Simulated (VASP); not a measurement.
Te, 3 atoms in the cell. It takes space group P3_121 (No. 152, trigonal). The conventional cell has a = 4.454 Å, b = 4.454 Å, c = 5.924 Å, α = 90.00°, β = 90.00°, γ = 120.00°. Te (site symmetry 2) has 6 Te at 2.86 to 3.47 Å within 3.8 Å. 

| Quantity | Value |
| --- | --- |
| Program | VASP 6.6.1 |
| Task | single point |
| Functional | PBEsol |
| Potentials or basis | VASP PAW PBE potentials, release 64 (Te) |
| Cutoff | 500 eV |
| k mesh | 11 × 11 × 8 |
| Occupations | fermi-dirac, width 0.02 eV |
| Spin | no spin polarisation |
| Dipole correction | no |
| Further INCAR settings | ALGO = Normal; EDIFF = 1e-06; NBANDS = 16 |

Potentials or basis: VASP PAW PBE potentials, release 64 (Te).

The run is started by

```console
$ cat potpaw_PBE.64/Te/POTCAR > POTCAR
$ mpirun -np 1 vasp_std > vasp.out
```

Hardware: 1 thread of Intel Xeon 8481C (shared host).

**Question.** Estimate the wall time of this run.

**Answer.** Run time: 2.2 min on 1 thread of Intel Xeon 8481C, on a shared host, peak memory 0.29 GiB. Counts: scf iterations 12, k points 110.
